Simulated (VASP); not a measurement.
# SiC (P6_3mc) in VASP: a series of runs

Aim: see how the results for SiC move with the level of theory and the settings. Levels: PBE0, HF. Tasks: single point.

All numbers are computed with VASP 6.6.1; they aren't measurements. Logs are shortened: lines on timing, memory, paths and dates and some standing lists are left out, and cuts for length are marked.

## Step 1: The cell of the first run

The structure is hexagonal, space group P6_3mc (No. 186). The conventional cell has a = 3.078 Å, b = 3.078 Å, c = 10.077 Å, α = 90.00°, β = 90.00°, γ = 120.00°. Within 2.5 Å of Si (site symmetry 3m) lie 4 C at 1.89 Å. Si (site symmetry 3m) has 4 C at 1.88 to 1.89 Å within 2.5 Å. Within 2.5 Å of C (site symmetry 3m) lie 4 Si at 1.88 to 1.89 Å. Within 2.5 Å of C (site symmetry 3m) lie 4 Si at 1.89 Å.

## Step 2: Single point, PBE0

The input, POSCAR:

```
SiC
1.0
    3.0775549649      0.0000000000      0.0000000000
   -1.5387774824      2.6652407811      0.0000000000
    0.0000000000      0.0000000000     10.0767216789
Si C
4 4
Direct
    0.6666666667      0.3333333333      0.9378415300
    0.3333333333      0.6666666667      0.4378415300
    0.0000000000      0.0000000000      0.6878903910
    0.0000000000      0.0000000000      0.1878903910
    0.6666666667      0.3333333333      0.7498007685
    0.3333333333      0.6666666667      0.2498007685
    0.0000000000      0.0000000000      0.5004663105
    0.0000000000      0.0000000000      0.0004663105
```

The input, INCAR.step1:

```
PREC = Accurate ; ENCUT = 520
EDIFF = 1E-5 ; ISMEAR = 0
SIGMA = 0.01 ; LREAL = False
LASPH = True ; NELM = 80
ALGO = Normal ; ISIF = 2
LWAVE = True ; NBANDS = 26
GGA = PE
```

The input, INCAR.step2:

```
PREC = Accurate ; ENCUT = 520
EDIFF = 1E-7 ; ISMEAR = 0
SIGMA = 0.01 ; LREAL = False
LASPH = True ; NELM = 80
ALGO = Normal ; ISIF = 2
LWAVE = False ; LCHARG = True
GGA = PE ; LHFCALC = True
AEXX = 0.25 ; PRECFOCK = Fast
LELF = True ; LVHAR = True
NBANDS = 26 ; ISTART = 1
```

The input, KPOINTS:

```
Automatic mesh
0
Gamma
  6 6 2
```

Potentials or basis: VASP PAW PBE potentials, release 64 (Si, C).

Started as:

```sh
$ cat potpaw_PBE.64/Si/POTCAR potpaw_PBE.64/C/POTCAR > POTCAR
$ cp INCAR.step1 INCAR
$ mpirun -np 1 vasp_std > vasp.out
$ cp INCAR.step2 INCAR
$ mpirun -np 1 vasp_std > vasp.out
```

OUTCAR:

```text
PREC = Accurate
   ENCUT = 520
   EDIFF = 1E-7
   ISMEAR = 0
   LREAL = False
   LASPH = True
   NELM = 80
   ISIF = 2
   GGA = PE
   LHFCALC = True
   AEXX = 0.25
   PRECFOCK = Fast
   ISTART = 1

 ion  position               nearest neighbor table
   1  0.667  0.333  0.938-   8 1.89   8 1.89   8 1.89   5 1.89   3 3.08   3 3.08   3 3.08   4 3.08
                             4 3.08   4 3.08
   2  0.333  0.667  0.438-   7 1.89   7 1.89   7 1.89   6 1.89   4 3.08   4 3.08   4 3.08   3 3.08
                             3 3.08   3 3.08
   3  0.000  0.000  0.688-   5 1.88   5 1.88   5 1.88   7 1.89   1 3.08   1 3.08   1 3.08   2 3.08
                             2 3.08   2 3.08
   4  0.000  0.000  0.188-   6 1.88   6 1.88   6 1.88   8 1.89   2 3.08   2 3.08   2 3.08   1 3.08
                             1 3.08   1 3.08
   5  0.667  0.333  0.750-   3 1.88   3 1.88   3 1.88   1 1.89
   6  0.333  0.667  0.250-   4 1.88   4 1.88   4 1.88   2 1.89
   7  0.000  0.000  0.500-   2 1.89   2 1.89   2 1.89   3 1.89
   8  0.000  0.000  0.000-   1 1.89   1 1.89   1 1.89   4 1.89

  LATTYP: Found a hexagonal cell.
 ALAT       =     3.0775549649
 C/A-ratio  =     3.2742621314

  Lattice vectors:

 A1 = (   3.0775549649,   0.0000000000,   0.0000000000)
 A2 = (  -1.5387774824,   2.6652407811,   0.0000000000)
 A3 = (   0.0000000000,   0.0000000000,  10.0767216789)

Analysis of symmetry for initial positions (statically):
=====================================================================
 Subroutine PRICEL returns:
 Original cell was already a primitive cell.

 Routine SETGRP: Setting up the symmetry group for a
 hexagonal supercell.

 Subroutine GETGRP returns: Found 12 space group operations
 (whereof  6 operations were pure point group operations)
 out of a pool of 24 trial point group operations.

The static configuration has the point symmetry C_3v.
 The point group associated with its full space group is C_6v.

Analysis of symmetry for dynamics (positions and initial velocities):
=====================================================================
 Subroutine PRICEL returns:
 Original cell was already a primitive cell.

 Routine SETGRP: Setting up the symmetry group for a
 hexagonal supercell.

 Subroutine GETGRP returns: Found 12 space group operations
 (whereof  6 operations were pure point group operations)
 out of a pool of 24 trial point group operations.

The dynamic configuration has the point symmetry C_3v.
 The point group associated with its full space group is C_6v.

 Subroutine INISYM returns: Found 12 space group operations
 (whereof  6 operations are pure point group operations),
 and found     1 'primitive' translations

----------------------------------------------------------------------------------------

                                     Primitive cell

  volume of cell :      82.6536

  direct lattice vectors                    reciprocal lattice vectors
     3.077554965  0.000000000  0.000000000     0.324933271  0.187600311  0.000000000
    -1.538777482  2.665240781  0.000000000     0.000000000  0.375200622  0.000000000
     0.000000000  0.000000000 10.076721679     0.000000000  0.000000000  0.099238625

  length of vectors
     3.077554965  3.077554965 10.076721679     0.375200622  0.375200622  0.099238625

  position of ions in fractional coordinates (direct lattice)
     0.666666667  0.333333333  0.937841530
     0.333333333  0.666666667  0.437841530
     0.000000000  0.000000000  0.687890391
     0.000000000  0.000000000  0.187890391
     0.666666667  0.333333333  0.749800769
     0.333333333  0.666666667  0.249800769
     0.000000000  0.000000000  0.500466311
     0.000000000  0.000000000  0.000466311

  ion indices of the primitive-cell ions
   primitive index   ion index
                 1           1
                 2           2
                 3           3
                 4           4
                 5           5
                 6           6
                 7           7
                 8           8

----------------------------------------------------------------------------------------

 KPOINTS: Automatic mesh

Automatic generation of k-mesh.
 Grid dimensions read from file:
 generate k-points for:    6    6    2

 Generating k-lattice:

  Cartesian coordinates                     Fractional coordinates (reciprocal lattice)
     0.054155545  0.031266719  0.000000000     0.166666667  0.000000000  0.000000000
     0.000000000  0.062533437  0.000000000     0.000000000  0.166666667  0.000000000
     0.000000000  0.000000000  0.049619312     0.000000000  0.000000000  0.500000000

  Length of vectors
     0.062533437  0.062533437  0.049619312

  Shift w.r.t. Gamma in fractional coordinates (k-lattice)
     0.000000000  0.000000000  0.000000000

 Subroutine IBZKPT returns following result:
 ===========================================

 Found     14 irreducible k-points:

 Following reciprocal coordinates:
            Coordinates               Weight
  0.000000  0.000000  0.000000      1.000000
  0.166667  0.000000  0.000000      6.000000
  0.333333  0.000000  0.000000      6.000000
  0.500000  0.000000  0.000000      3.000000
  0.166667  0.166667  0.000000      6.000000
  0.333333  0.166667  0.000000     12.000000
  0.333333  0.333333  0.000000      2.000000
  0.000000  0.000000  0.500000      1.000000
  0.166667  0.000000  0.500000      6.000000
  0.333333  0.000000  0.500000      6.000000
  0.500000  0.000000  0.500000      3.000000
  0.166667  0.166667  0.500000      6.000000
  0.333333  0.166667  0.500000     12.000000
  0.333333  0.333333  0.500000      2.000000
   k-points           NKPTS =     14   k-points in BZ     NKDIM =     72   number of bands    NBANDS=     26
   number of dos      NEDOS =    301   number of ions     NIONS =      8
   total plane-waves  NPLWV =  46080
   dimension x,y,z NGX =    24 NGY =   24 NGZ =   80
   dimension x,y,z NGXF=    48 NGYF=   48 NGZF=  160
   ions per type =               4   4
   NGX,Y,Z   is equivalent  to a cutoff of  12.96, 12.96, 13.20 a.u.
   NGXF,Y,Z  is equivalent  to a cutoff of  25.93, 25.93, 26.40 a.u.
 SYSTEM =  unknown system
   PREC   = accura    normal or accurate (medium, high low for compatibility)
   ISTART =      1    job   : 0-new  1-cont  2-samecut
   ICHARG =      0    charge: 1-file 2-atom 10-const
   ISPIN  =      1    spin polarized calculation?
   LNONCOLLINEAR =      F non collinear calculations
   LSORBIT =      F    spin-orbit coupling
   LASPH  =      T    aspherical Exc in radial PAW
   ENCUT  =  520.0 eV  38.22 Ry    6.18 a.u.   5.72  5.72 18.74*2*pi/ulx,y,z
   NELM   =     80;   NELMIN=  2; NELMDL=  0     # of ELM steps
   EDIFF  = 0.1E-06   stopping-criterion for ELM
   LREAL  =      F    real-space projection
   EDIFFG = 0.1E-05   stopping-criterion for IOM
   NSW    =      0    number of steps for IOM
   IBRION =     -1    ionic relax: 0-MD 1-quasi-New 2-CG
   NFREE  =      0    steps in history (QN), initial steepest desc. (CG)
   ISIF   =      2    stress and relaxation
   ISYM   =      3    0-nonsym 1-usesym 2-fastsym
   POTIM  = 0.5000    time-step for ionic-motion
   TEBEG  =    0.0;   TEEND  =   0.0 temperature during run
   PSTRESS=    0.0 pullay stress
   NELECT =      32.0000    total number of electrons
   NUPDOWN=      -1.0000    fix difference up-down
   EMIN   =  10.00;   EMAX   =-10.00  energy-range for DOS
   EFERMI =   0.00;   METHOD = LEGACY
   ISMEAR =     0;   SIGMA  =   0.01  broadening in eV -4-tet -1-fermi 0-gaus
   EFERMI_NEDOS =   21; number of points for ismear=-14 and -15
   IALGO  =     38    algorithm
   IMIX   =      1    mixing-type and parameters
     AMIX     =   0.40;   BMIX     =  1.00
     AMIX_MAG =   1.60;   BMIX_MAG =  1.00
  volume/ion in A,a.u.               =      10.33        69.72
  Fermi-wavevector in a.u.,A,eV,Ry     =   1.193175  2.254775 19.370175  1.423668
  Thomas-Fermi vector in A             =   2.329196
   LORBIT       =      0    0 simple, 1 ext, 2 COOP (PROOUT), +10 PAW based schemes
   GGA     = PE    functional components
   LHFCALC =     T    Hartree Fock is set to
   PRECFOCK=fast      Normal, Fast or Accurate (Low or Medium for compatibility)
   ENCUT4O =  -1.0   cutoff for four orbital integrals eV
   NKREDX  =     1    reduce k-point grid by
   NKREDY  =     1    reduce k-point grid by
   NKREDZ  =     1    reduce k-point grid by
   AEXX    =    0.2500 exact exchange contribution
   HFSCREEN=    0.0000 screening length (either q_TF or 0.3 A-1)
   HFSCREENC=   0.0000 screening length for correlation (either q_TF or 0.3 A-1)
   ENCUTFOCK=  -1.0 apply spherical cutoff to Coloumb kernel
   IVDW    =     0    specifies the selected vdW correction
   LEPSILON=     F    determine dielectric tensor
   LRPA    =     F    only Hartree local field effects (RPA)
 non-spin polarized calculation
 Gauss-broadening in eV      SIGMA  =   0.01
  energy-cutoff  :      520.00
  volume of cell :       82.65
 maximum number of plane-waves:      2256
 NGX is ok and might be reduce to    24

 number of electron      32.0000000 magnetization

 Free energy of the ion-electron system (eV)
  ---------------------------------------------------
  ext. energy  EPLUGINS =         0.00000000
  ---------------------------------------------------
  free energy    TOTEN  =       -73.91837433 eV

  energy without entropy =      -73.91837433  energy(sigma->0) =      -73.91837433

 E-fermi :   7.2949     XC(G=0):  -8.9517

 val. band max:        7.2001510847   @ k =   0.0000   0.0000   0.0000
 cond. band min:      11.0912650248   @ k =   0.5000   0.0000   0.0000
 fundamental gap:      3.8911139401
 Fermi energy:         7.2948806055

 k-point     1 :       0.0000    0.0000    0.0000
  band No.  band energies     occupation
      1      -9.9342      2.00000
      2      -8.6508      2.00000
      3      -8.6168      2.00000
      4      -6.0757      2.00000
      5      -2.2951      2.00000
      6       2.3609      2.00000
[... 18 lines left out ...]
     25      16.6549      0.00000
     26      17.3495      0.00000
[... 354 lines left out ...]
      4      -4.8760      2.00000
      5      -0.9084      2.00000
      6      -0.9084      2.00000
[... 18 lines left out ...]
     25      19.9005      0.00000
     26      19.9011      0.00000

------------------------ aborting loop because EDIFF is reached ----------------------------------------

  FORCE on cell =-STRESS in cart. coord.  units (eV):
  Direction    XX          YY          ZZ          XY          YZ          ZX
  --------------------------------------------------------------------------------------
  -------------------------------------------------------------------------------------
  Total       -0.8356962     -0.8356962     -0.9927168     -0.0000000      0.0000000      0.0000000
  in kB      -16.1993463    -16.1993463    -19.2430720     -0.0000000      0.0000000      0.0000000
  external PRESSURE =     -17.2139216 kB  Pullay stress =       0.0000000 kB

 VOLUME and BASIS-vectors are now :
 -----------------------------------------------------------------------------
  energy-cutoff  :      520.00
  volume of cell :       82.65
      direct lattice vectors                 reciprocal lattice vectors
     3.077554965  0.000000000  0.000000000     0.324933271  0.187600311  0.000000000
    -1.538777482  2.665240781  0.000000000     0.000000000  0.375200622  0.000000000
     0.000000000  0.000000000 10.076721679     0.000000000  0.000000000  0.099238625

 POSITION                                       TOTAL-FORCE (eV/Angst)
 -----------------------------------------------------------------------------------
      1.53878      0.88841      9.45037        -0.000000     -0.000000      0.006197
     -0.00000      1.77683      4.41201        -0.000000      0.000000      0.006197
      0.00000      0.00000      6.93168        -0.000000     -0.000000      0.013504
      0.00000      0.00000      1.89332        -0.000000      0.000000      0.013504
      1.53878      0.88841      7.55553         0.000000     -0.000000     -0.008140
     -0.00000      1.77683      2.51717         0.000000      0.000000     -0.008140
      0.00000      0.00000      5.04306        -0.000000      0.000000     -0.011561
      0.00000      0.00000      0.00470        -0.000000      0.000000     -0.011561
 -----------------------------------------------------------------------------------
    total drift:                               -0.000000      0.000000     -0.000003

  FREE ENERGIE OF THE ION-ELECTRON SYSTEM (eV)
  ---------------------------------------------------
  free  energy   TOTEN  =       -73.9183743254 eV

  energy  without entropy=      -73.9183743254  energy(sigma->0) =      -73.91837433
```

Wall time 16 min (1 thread of AMD EPYC 9R45 (Zen 5), shared host); peak memory 0.2 GiB.

What came out:

| Item | Value |
| --- | --- |
| Free energy | -73.9184 eV |
| Pressure | -1.7 GPa |
| Largest force | 0.014 eV/Å |
| Band gap on the k mesh | 3.89 eV (least direct gap 5.13 eV) |

Forces in eV/Å, atoms in the order of the input:
```
Si   0.000  0.000  0.006
Si   0.000  0.000  0.006
Si   0.000  0.000  0.014
Si   0.000  0.000  0.014
C    0.000  0.000 -0.008
C    0.000  0.000 -0.008
C    0.000  0.000 -0.012
C    0.000  0.000 -0.012
```

Stress tensor (GPa, compression positive):
```
-1.62  0.00  0.00
 0.00 -1.62  0.00
 0.00  0.00 -1.92
```

Levels at points of the mesh, in eV from the valence-band top:
```csv
k point,band 14,band 15,band 16,band 17,band 18,band 19
"(0.00, 0.00, 0.00)",-0.05,0.00,0.00,7.04,7.65,8.32
"(0.50, 0.00, 0.00)",-2.44,-1.72,-1.24,3.89,4.04,6.04
"(0.00, 0.00, 0.50)",-0.23,-0.23,-0.23,7.26,7.26,8.81
"(0.50, 0.00, 0.50)",-2.70,-1.71,-1.71,4.33,4.33,6.02
```

Caveat: the PAW data sets were made with another functional, which shifts forces and pressure a little. A k mesh can miss the band edges.

## Step 3: Single point, HF

POSCAR is that of step 2.

The input, INCAR.step1:

```
SYSTEM = SiC
PREC = Accurate ; ENCUT = 520
EDIFF = 1E-5 ; ISMEAR = 0
SIGMA = 0.01 ; LREAL = .FALSE.
LASPH = .TRUE. ; NELM = 60
ALGO = Normal ; ISIF = 2
LWAVE = .TRUE. ; NBANDS = 26
GGA = PE
```

The input, INCAR.step2:

```
SYSTEM = SiC
PREC = Accurate ; ENCUT = 520
EDIFF = 1E-6 ; ISMEAR = 0
SIGMA = 0.01 ; LREAL = .FALSE.
LASPH = .TRUE. ; NELM = 60
ALGO = Normal ; ISIF = 2
LWAVE = .FALSE. ; LCHARG = .TRUE.
GGA = PE ; LHFCALC = .TRUE.
AEXX = 1.0 ; ALDAC = 0.0
AGGAC = 0.0 ; PRECFOCK = Fast
LELF = .TRUE. ; LVHAR = .TRUE.
NBANDS = 26 ; ISTART = 1
```

The input, KPOINTS:

```
regular mesh
0
G
  6 6 2
  0 0 0
```

Potentials or basis: VASP PAW PBE potentials, release 64 (Si, C).

Started as:

```sh
$ cat potpaw_PBE.64/Si/POTCAR potpaw_PBE.64/C/POTCAR > POTCAR
$ cp INCAR.step1 INCAR
$ mpirun -np 1 vasp_std > vasp.out
$ cp INCAR.step2 INCAR
$ mpirun -np 1 vasp_std > vasp.out
```

It took 20 min on 1 thread of AMD EPYC 9R45 (Zen 5), shared host; peak memory 0.2 GiB.

It converged, with:

```yaml
Free_energy: -102.8373 eV
Pressure: 0.4 GPa
Largest_force: 0.019 eV/Å
Band_gap_on_the_k_mesh: 9.75 eV (least direct gap 11.32 eV)
```

Forces on the atoms (eV/Å):
```
Si   0.000  0.000  0.019
Si   0.000  0.000  0.019
Si   0.000  0.000  0.009
Si   0.000  0.000  0.009
C    0.000  0.000 -0.018
C    0.000  0.000 -0.018
C    0.000  0.000 -0.011
C    0.000  0.000 -0.011
```

Stress tensor (GPa, compression positive):
```
0.53 0.00 0.00
0.00 0.53 0.00
0.00 0.00 0.26
```

Levels at points of the mesh, in eV from the valence-band top:
| k point | band 12 | band 13 | band 14 | band 15 | band 16 | band 17 | band 18 | band 19 | band 20 | band 21 |
| --- | --- | --- | --- | --- | --- | --- | --- | --- | --- | --- |
| (0.00, 0.00, 0.00) | -0.81 | -0.81 | -0.05 | 0.00 | 0.00 | 13.51 | 14.20 | 14.92 | 15.20 | 15.55 |
| (0.50, 0.00, 0.00) | -3.24 | -3.23 | -3.01 | -2.10 | -1.57 | 9.75 | 9.94 | 12.21 | 12.85 | 13.44 |
| (0.00, 0.00, 0.50) | -1.47 | -0.28 | -0.28 | -0.28 | -0.28 | 13.76 | 13.76 | 15.51 | 15.51 | 15.68 |
| (0.50, 0.00, 0.50) | -4.12 | -3.15 | -3.15 | -2.13 | -2.13 | 10.23 | 10.23 | 12.16 | 12.16 | 14.51 |

Caveat: the PAW data sets were made with another functional, which shifts forces and pressure a little. A k mesh can miss the band edges.
